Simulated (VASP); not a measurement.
# P (Im-3m) in VASP: further runs

P is run at these levels: PBEsol+D3(BJ); tasks: single point.

All numbers are computed with VASP 6.6.1; they aren't measurements. Logs are shortened: lines on timing, memory, paths and dates and some standing lists are left out, and cuts for length are marked.

**1. The cell of the first run**

It takes space group Im-3m (No. 229, cubic). The conventional cell has a = 2.384 Å, b = 2.384 Å, c = 2.384 Å, α = 90.00°, β = 90.00°, γ = 90.00°. Within 2.7 Å of P (site symmetry m-3m) lie 14 P at 2.06 to 2.38 Å.

This isn't the form of P at room conditions, which is orthorhombic.

**2. Single point, PBEsol+D3(BJ)**

Input file INCAR:

```
PREC = Accurate ; ENCUT = 500
EDIFF = 1E-6 ; ISMEAR = 0
SIGMA = 0.1 ; LREAL = F
LASPH = T ; NELM = 120
ALGO = Normal ; ISIF = 2
LWAVE = F ; LCHARG = T
GGA = PS ; IVDW = 12
LELF = T ; LVHAR = T
NBANDS = 8 ; GGA_COMPAT = F
```

Input file KPOINTS:

```
Automatic mesh
0
Gamma
  24 24 24
```

Input file POSCAR:

```
P
1.0
   -1.1920590285      1.1920590285      1.1920590285
    1.1920590285     -1.1920590285      1.1920590285
    1.1920590285      1.1920590285     -1.1920590285
P
1
Direct
    0.0000000000      0.0000000000      0.0000000000
```

Potentials or basis: VASP PAW PBE potentials, release 64 (P).

Started as:

```bash
> cat potpaw_PBE.64/P/POTCAR > POTCAR
> mpirun -np 1 vasp_std > vasp.out
```

OUTCAR:

```text
PREC = Accurate
   ENCUT = 500
   EDIFF = 1E-6
   ISMEAR = 0
   LREAL = F
   LASPH = T
   NELM = 120
   ISIF = 2
   GGA = PS
   IVDW = 12
 IVDW          = 12

 ion  position               nearest neighbor table
   1  0.000  0.000  0.000-

  LATTYP: Found a body centered cubic cell.
 ALAT       =     2.3841180570

  Lattice vectors:

 A1 = (  -1.1920590285,   1.1920590285,   1.1920590285)
 A2 = (   1.1920590285,  -1.1920590285,   1.1920590285)
 A3 = (   1.1920590285,   1.1920590285,  -1.1920590285)

Analysis of symmetry for initial positions (statically):
=====================================================================
 Subroutine PRICEL returns:
 Original cell was already a primitive cell.

 Routine SETGRP: Setting up the symmetry group for a
 body centered cubic supercell.

 Subroutine GETGRP returns: Found 48 space group operations
 (whereof 48 operations were pure point group operations)
 out of a pool of 48 trial point group operations.

The static configuration has the point symmetry O_h .

Analysis of symmetry for dynamics (positions and initial velocities):
=====================================================================
 Subroutine PRICEL returns:
 Original cell was already a primitive cell.

 Routine SETGRP: Setting up the symmetry group for a
 body centered cubic supercell.

 Subroutine GETGRP returns: Found 48 space group operations
 (whereof 48 operations were pure point group operations)
 out of a pool of 48 trial point group operations.

The dynamic configuration has the point symmetry O_h .

 Subroutine INISYM returns: Found 48 space group operations
 (whereof 48 operations are pure point group operations),
 and found     1 'primitive' translations

----------------------------------------------------------------------------------------

                                     Primitive cell

  volume of cell :       6.7757

  direct lattice vectors                    reciprocal lattice vectors
    -1.192059028  1.192059028  1.192059028     0.000000000  0.419442316  0.419442316
     1.192059028 -1.192059028  1.192059028     0.419442316  0.000000000  0.419442316
     1.192059028  1.192059028 -1.192059028     0.419442316  0.419442316  0.000000000

  length of vectors
     2.064706803  2.064706803  2.064706803     0.593181012  0.593181012  0.593181012

  position of ions in fractional coordinates (direct lattice)
     0.000000000  0.000000000  0.000000000

  ion indices of the primitive-cell ions
   primitive index   ion index
                 1           1

----------------------------------------------------------------------------------------

 KPOINTS: Automatic mesh

Automatic generation of k-mesh.
 Grid dimensions read from file:
 generate k-points for:   24   24   24

 Generating k-lattice:

  Cartesian coordinates                     Fractional coordinates (reciprocal lattice)
     0.000000000  0.017476763  0.017476763     0.041666667  0.000000000  0.000000000
     0.017476763  0.000000000  0.017476763     0.000000000  0.041666667  0.000000000
     0.017476763  0.017476763  0.000000000     0.000000000  0.000000000  0.041666667

  Length of vectors
     0.024715876  0.024715876  0.024715876

  Shift w.r.t. Gamma in fractional coordinates (k-lattice)
     0.000000000  0.000000000  0.000000000

 Subroutine IBZKPT returns following result:
 ===========================================

 Found    413 irreducible k-points:

 Following reciprocal coordinates:
            Coordinates               Weight
  0.000000  0.000000  0.000000      1.000000
  0.041667  0.000000  0.000000     12.000000
  0.083333  0.000000  0.000000     12.000000
  0.125000  0.000000  0.000000     12.000000
  0.166667  0.000000  0.000000     12.000000
  0.208333  0.000000  0.000000     12.000000
[... 16 lines left out ...]
  0.416667  0.041667 -0.000000     48.000000
  0.458333  0.041667  0.000000     48.000000
 [... further k-points ...]
   k-points           NKPTS =    413   k-points in BZ     NKDIM =    413   number of bands    NBANDS=      8
   number of dos      NEDOS =    301   number of ions     NIONS =      1
   total plane-waves  NPLWV =   4096
   dimension x,y,z NGX =    16 NGY =   16 NGZ =   16
   dimension x,y,z NGXF=    32 NGYF=   32 NGZF=   32
   ions per type =               1
   NGX,Y,Z   is equivalent  to a cutoff of  12.88, 12.88, 12.88 a.u.
   NGXF,Y,Z  is equivalent  to a cutoff of  25.77, 25.77, 25.77 a.u.
 SYSTEM =  unknown system
   PREC   = accura    normal or accurate (medium, high low for compatibility)
   ISTART =      0    job   : 0-new  1-cont  2-samecut
   ICHARG =      2    charge: 1-file 2-atom 10-const
   ISPIN  =      1    spin polarized calculation?
   LNONCOLLINEAR =      F non collinear calculations
   LSORBIT =      F    spin-orbit coupling
   LASPH  =      T    aspherical Exc in radial PAW
   ENCUT  =  500.0 eV  36.75 Ry    6.06 a.u.   3.76  3.76  3.76*2*pi/ulx,y,z
   NELM   =    120;   NELMIN=  2; NELMDL= -5     # of ELM steps
   EDIFF  = 0.1E-05   stopping-criterion for ELM
   LREAL  =      F    real-space projection
   EDIFFG = 0.1E-04   stopping-criterion for IOM
   NSW    =      0    number of steps for IOM
   IBRION =     -1    ionic relax: 0-MD 1-quasi-New 2-CG
   NFREE  =      0    steps in history (QN), initial steepest desc. (CG)
   ISIF   =      2    stress and relaxation
   ISYM   =      2    0-nonsym 1-usesym 2-fastsym
   POTIM  = 0.5000    time-step for ionic-motion
   TEBEG  =    0.0;   TEEND  =   0.0 temperature during run
   PSTRESS=    0.0 pullay stress
   NELECT =       5.0000    total number of electrons
   NUPDOWN=      -1.0000    fix difference up-down
   EMIN   =  10.00;   EMAX   =-10.00  energy-range for DOS
   EFERMI =   0.00;   METHOD = LEGACY
   ISMEAR =     0;   SIGMA  =   0.10  broadening in eV -4-tet -1-fermi 0-gaus
   EFERMI_NEDOS =   21; number of points for ismear=-14 and -15
   IALGO  =     38    algorithm
   IMIX   =      4    mixing-type and parameters
     AMIX     =   0.40;   BMIX     =  1.00
     AMIX_MAG =   1.60;   BMIX_MAG =  1.00
  volume/ion in A,a.u.               =       6.78        45.72
  Fermi-wavevector in a.u.,A,eV,Ry     =   1.479382  2.795627 29.777328  2.188572
  Thomas-Fermi vector in A             =   2.593547
   LORBIT       =      0    0 simple, 1 ext, 2 COOP (PROOUT), +10 PAW based schemes
   GGA     = PS    functional components
   LHFCALC =     F    Hartree Fock is set to
   AEXX    =    0.0000 exact exchange contribution
   IVDW    =    12    specifies the selected vdW correction
   LEPSILON=     F    determine dielectric tensor
   LRPA    =     F    only Hartree local field effects (RPA)
 non-spin polarized calculation
 Gauss-broadening in eV      SIGMA  =   0.10
  energy-cutoff  :      500.00
  volume of cell :        6.78
 maximum number of plane-waves:       180
   NGX =  7   NGY =  7   NGZ =  7

 number of electron       4.9999999 magnetization

 Free energy of the ion-electron system (eV)
  ---------------------------------------------------
  ext. energy  EPLUGINS =         0.00000000
  ---------------------------------------------------
  free energy    TOTEN  =        -1.44771443 eV

  energy without entropy =       -1.44632792  energy(sigma->0) =       -1.44702118

 E-fermi :  24.2743     XC(G=0): -15.0755

 val. band max:       24.2534395764   @ k =  -0.4583   0.5000   0.4167
 cond. band min:      24.2808586726   @ k =  -0.3750   0.4583   0.0833
 fundamental gap:      0.0274190962
 Fermi energy:        24.2743298088

 k-point     1 :       0.0000    0.0000    0.0000
  band No.  band energies     occupation
      1      -2.4678      2.00000
      2      38.8125      0.00000
      3      38.8125      0.00000
      4      38.8125      0.00000
      5      42.7293      0.00000
      6      42.7293      0.00000
      7      42.7293      0.00000
      8      45.0759      0.00000

 k-point     2 :       0.0417    0.0000    0.0000
  band No.  band energies     occupation
      1      -2.3810      2.00000
      2      37.8452      0.00000
      3      38.2781      0.00000
      4      38.4803      0.00000
      5      42.3073      0.00000
      6      43.1030      0.00000
      7      43.4148      0.00000
      8      44.2340      0.00000

 k-point     3 :       0.0833    0.0000    0.0000
  band No.  band energies     occupation
      1      -2.1207      2.00000
      2      35.5905      0.00000
      3      37.2143      0.00000
      4      37.6336      0.00000
      5      41.3427      0.00000
      6      43.0122      0.00000
      7      43.8613      0.00000
      8      44.9311      0.00000

 k-point     4 :       0.1250    0.0000    0.0000
  band No.  band energies     occupation
      1      -1.6876      2.00000
      2      32.8177      0.00000
      3      36.0886      0.00000
      4      36.5389      0.00000
      5      40.2114      0.00000
      6      42.0191      0.00000
      7      44.7001      0.00000
      8      45.7752      0.00000

 k-point     5 :       0.1667    0.0000    0.0000
  band No.  band energies     occupation
      1      -1.0831      2.00000
      2      29.8990      0.00000
      3      35.0331      0.00000
      4      35.3860      0.00000
      5      39.0898      0.00000
      6      41.1630      0.00000
      7      45.6245      0.00000
      8      46.2383      0.00000
[... 177 lines left out ...]
 k-point    22 :       0.3750    0.0417    0.0000
  band No.  band energies     occupation
      1       5.2529      2.00000
      2      15.2570      2.00000
      3      29.5531      0.00000
      4      31.5647      0.00000
      5      35.5390      0.00000
      6      38.6153      0.00000
      7      49.9791      0.00000
      8      53.2552      0.00000

 k-point    23 :       0.4167    0.0417   -0.0000
  band No.  band energies     occupation
      1       6.8771      2.00000
      2      13.0382      2.00000
      3      29.2420      0.00000
      4      31.2901      0.00000
      5      35.2427      0.00000
      6      38.3683      0.00000
      7      51.0592      0.00000
      8      54.3032      0.00000

 k-point    24 :       0.4583    0.0417    0.0000
  band No.  band energies     occupation
      1       8.5057      2.00000
      2      11.1123      2.00000
      3      29.0858      0.00000
      4      31.1530      0.00000
      5      35.0941      0.00000
      6      38.2429      0.00000
      7      51.8354      0.00000
      8      54.7755      0.00000

 [... further k-points ...]

------------------------ aborting loop because EDIFF is reached ----------------------------------------

 Edisp (eV)   -0.84762

 E8    (eV) :    -0.5041

  FORCE on cell =-STRESS in cart. coord.  units (eV):
  Direction    XX          YY          ZZ          XY          YZ          ZX
  --------------------------------------------------------------------------------------
  -------------------------------------------------------------------------------------
  Total      12.68203    12.68203    12.68203    -0.00000     0.00000    -0.00000
  in kB    2998.78968  2998.78968  2998.78968    -0.00000     0.00000    -0.00000
  external pressure =     2998.79 kB  Pullay stress =        0.00 kB

 VOLUME and BASIS-vectors are now :
 -----------------------------------------------------------------------------
  energy-cutoff  :      500.00
  volume of cell :        6.78
      direct lattice vectors                 reciprocal lattice vectors
    -1.192059028  1.192059028  1.192059028     0.000000000  0.419442316  0.419442316
     1.192059028 -1.192059028  1.192059028     0.419442316  0.000000000  0.419442316
     1.192059028  1.192059028 -1.192059028     0.419442316  0.419442316  0.000000000

 POSITION                                       TOTAL-FORCE (eV/Angst)
 -----------------------------------------------------------------------------------
      0.00000      0.00000      0.00000         0.000000      0.000000      0.000000
 -----------------------------------------------------------------------------------
    total drift:                               -0.000000      0.000000      0.000000

  FREE ENERGIE OF THE ION-ELECTRON SYSTEM (eV)
  ---------------------------------------------------
  free  energy   TOTEN  =        -2.2953303554 eV

  energy  without entropy=       -2.2939438416  energy(sigma->0) =       -2.29463710
```

Wall time 7.6 s (1 thread of Intel Xeon (Emerald Rapids), shared host); peak memory 0.13 GiB.

What came out:

* Free energy: -2.2953 eV
* Pressure: 299.9 GPa
* Band gap on the k mesh: zero (an odd number of electrons rules out a gap without spin polarisation)
* Dispersion energy per atom: -0.848 eV

Levels at points of the mesh, in eV from the Fermi level:
```tsv
k point	band 1	band 2	band 3	band 4	band 5	band 6	band 7	band 8
(0.00, 0.00, 0.00)	-26.74	14.54	14.54	14.54	18.45	18.45	18.45	20.80
(0.50, 0.00, 0.00)	-15.39	-13.69	6.05	6.71	10.24	13.24	28.06	31.09
(0.50, 0.50, 0.50)	-4.47	-4.47	-4.47	-2.83	-2.83	5.19	36.15	36.15
```

Caveat: the cell stands under pressure; the PAW data sets were made with another functional, which shifts forces and pressure a little; an odd number of electrons without spin polarisation forces a metal; a magnetic or distorted state may lie lower.

**3. Single point, PBEsol+D3(BJ)**

This run uses another cell than the first one, of 13.06 Å³/atom.

Input file INCAR:

```
  PREC = Accurate
  ENCUT = 500
  EDIFF = 1E-6
  ISMEAR = 0
  SIGMA = 0.1
  LREAL = F
  LASPH = T
  NELM = 120
  ALGO = Normal
  ISIF = 2
  LWAVE = F
  LCHARG = T
  GGA = PS
  IVDW = 12
  LELF = T
  LVHAR = T
  NBANDS = 8
  GGA_COMPAT = F
```

Input file KPOINTS:

```
regular mesh
0
Gamma
  24 24 24
```

Input file POSCAR:

```
P
1.0
   -1.4833938426      1.4833938426      1.4833938426
    1.4833938426     -1.4833938426      1.4833938426
    1.4833938426      1.4833938426     -1.4833938426
P
1
Direct
    0.0000000000      0.0000000000      0.0000000000
```

Potentials or basis: VASP PAW PBE potentials, release 64 (P).

Started as:

```bash
> cat potpaw_PBE.64/P/POTCAR > POTCAR
> mpirun -np 1 vasp_std > vasp.out
```

OUTCAR:

```text
PREC = Accurate
   ENCUT = 500
   EDIFF = 1E-6
   ISMEAR = 0
   LREAL = F
   LASPH = T
   NELM = 120
   ISIF = 2
   GGA = PS
   IVDW = 12
 IVDW          = 12

 ion  position               nearest neighbor table
   1  0.000  0.000  0.000-

  LATTYP: Found a body centered cubic cell.
 ALAT       =     2.9667876852

  Lattice vectors:

 A1 = (  -1.4833938426,   1.4833938426,   1.4833938426)
 A2 = (   1.4833938426,  -1.4833938426,   1.4833938426)
 A3 = (   1.4833938426,   1.4833938426,  -1.4833938426)

Analysis of symmetry for initial positions (statically):
=====================================================================
 Subroutine PRICEL returns:
 Original cell was already a primitive cell.

 Routine SETGRP: Setting up the symmetry group for a
 body centered cubic supercell.

 Subroutine GETGRP returns: Found 48 space group operations
 (whereof 48 operations were pure point group operations)
 out of a pool of 48 trial point group operations.

The static configuration has the point symmetry O_h .

Analysis of symmetry for dynamics (positions and initial velocities):
=====================================================================
 Subroutine PRICEL returns:
 Original cell was already a primitive cell.
[... 160 lines left out ...]

 k-point     1 :       0.0000    0.0000    0.0000
  band No.  band energies     occupation
      1      -6.1506      2.00000
      2      19.3092      0.00000
      3      19.3092      0.00000
      4      19.3092      0.00000
      5      23.5195      0.00000
      6      23.5195      0.00000
      7      23.5195      0.00000
      8      27.6478      0.00000
[... 243 lines left out ...]
 k-point    24 :       0.4583    0.0417    0.0000
  band No.  band energies     occupation
      1       0.8312      2.00000
      2       2.9132      2.00000
      3      13.7216      0.00000
      4      16.3996      0.00000
      5      19.1264      0.00000
      6      20.2468      0.00000
      7      30.9267      0.00000
      8      31.5116      0.00000

 [... further k-points ...]

------------------------ aborting loop because EDIFF is reached ----------------------------------------

 Edisp (eV)   -0.43687

 E8    (eV) :    -0.2599

  FORCE on cell =-STRESS in cart. coord.  units (eV):
  Direction    XX          YY          ZZ          XY          YZ          ZX
  --------------------------------------------------------------------------------------
  -------------------------------------------------------------------------------------
  Total      -0.00095    -0.00095    -0.00095     0.00000     0.00000     0.00000
  in kB      -0.11691    -0.11691    -0.11691     0.00000     0.00000     0.00000
  external pressure =       -0.12 kB  Pullay stress =        0.00 kB

 VOLUME and BASIS-vectors are now :
 -----------------------------------------------------------------------------
  energy-cutoff  :      500.00
  volume of cell :       13.06
      direct lattice vectors                 reciprocal lattice vectors
    -1.483393843  1.483393843  1.483393843     0.000000000  0.337064902  0.337064902
     1.483393843 -1.483393843  1.483393843     0.337064902  0.000000000  0.337064902
     1.483393843  1.483393843 -1.483393843     0.337064902  0.337064902  0.000000000

 POSITION                                       TOTAL-FORCE (eV/Angst)
 -----------------------------------------------------------------------------------
      0.00000      0.00000      0.00000         0.000000     -0.000000     -0.000000
 -----------------------------------------------------------------------------------
    total drift:                                0.000000      0.000000     -0.000000

  FREE ENERGIE OF THE ION-ELECTRON SYSTEM (eV)
  ---------------------------------------------------
  free  energy   TOTEN  =        -5.6471638333 eV

  energy  without entropy=       -5.6444538102  energy(sigma->0) =       -5.64580882
```

OSZICAR:

```text
N       E                     dE             d eps       ncg     rms          rms(c)
DAV:   1    -0.463144127983E+00   -0.46314E+00   -0.21327E+03  6968   0.441E+02
DAV:   2    -0.518718067494E+01   -0.47240E+01   -0.44661E+01 10072   0.458E+01
DAV:   3    -0.522023675599E+01   -0.33056E-01   -0.33024E-01  7208   0.425E+00
DAV:   4    -0.522026835233E+01   -0.31596E-04   -0.31596E-04 11032   0.143E-01
DAV:   5    -0.522026835937E+01   -0.70396E-08   -0.71021E-08  7208   0.128E-03    0.469E+00
DAV:   6    -0.521333363994E+01    0.69347E-02   -0.42197E-03  7264   0.333E-01    0.271E+00
DAV:   7    -0.521030990462E+01    0.30237E-02   -0.71385E-03  7248   0.435E-01    0.998E-02
DAV:   8    -0.521029535340E+01    0.14551E-04   -0.54837E-05  8816   0.483E-02    0.179E-02
DAV:   9    -0.521029552788E+01   -0.17448E-06   -0.59245E-07  8744   0.610E-03
   1 F= -.56471638E+01 E0= -.56458088E+01  d E =-.271002E-02
```

stdout:

```text
POSCAR found type information on POSCAR P
 POSCAR found :  1 types and       1 ions
 scaLAPACK will be used
 -----------------------------------------------------------------------------
|                                                                             |
|                                                                             |
|     You enforced a specific xc type in the INCAR file but a different       |
|     I HOPE YOU KNOW WHAT YOU ARE DOING!                                     |
|                                                                             |
 -----------------------------------------------------------------------------

 LDA part: xc-table for (Slater+PW92), standard interpolation
 POSCAR, INCAR and KPOINTS ok, starting setup
 FFT: planning ... GRIDC
 FFT: planning ... GRID_SOFT
 FFT: planning ... GRID
 WAVECAR not read
 entering main loop
```

Wall time 34 s (1 thread of Intel Xeon (Emerald Rapids), shared host); peak memory 0.15 GiB.

What came out:

* Free energy: -5.6472 eV
* Pressure: 0.0 GPa
* Band gap on the k mesh: zero (an odd number of electrons rules out a gap without spin polarisation)
* Dispersion energy per atom: -0.437 eV

Levels at points of the mesh, in eV from the Fermi level:
```
           k point  band 1  band 2  band 3  band 4  band 5  band 6  band 7
(0.00, 0.00, 0.00)  -17.41    8.05    8.05    8.05   12.26   12.26   12.26
(0.50, 0.00, 0.00)  -10.25   -8.62    2.76    5.75    7.26    8.56   20.26
(0.50, 0.50, 0.50)   -3.49   -2.83   -2.83   -2.83    1.90    1.90   24.75
```

Caveat: the PAW data sets were made with another functional, which shifts forces and pressure a little; an odd number of electrons without spin polarisation forces a metal; a magnetic or distorted state may lie lower.

The gap in the log of VASP goes by the Fermi energy; the results here count the filled bands.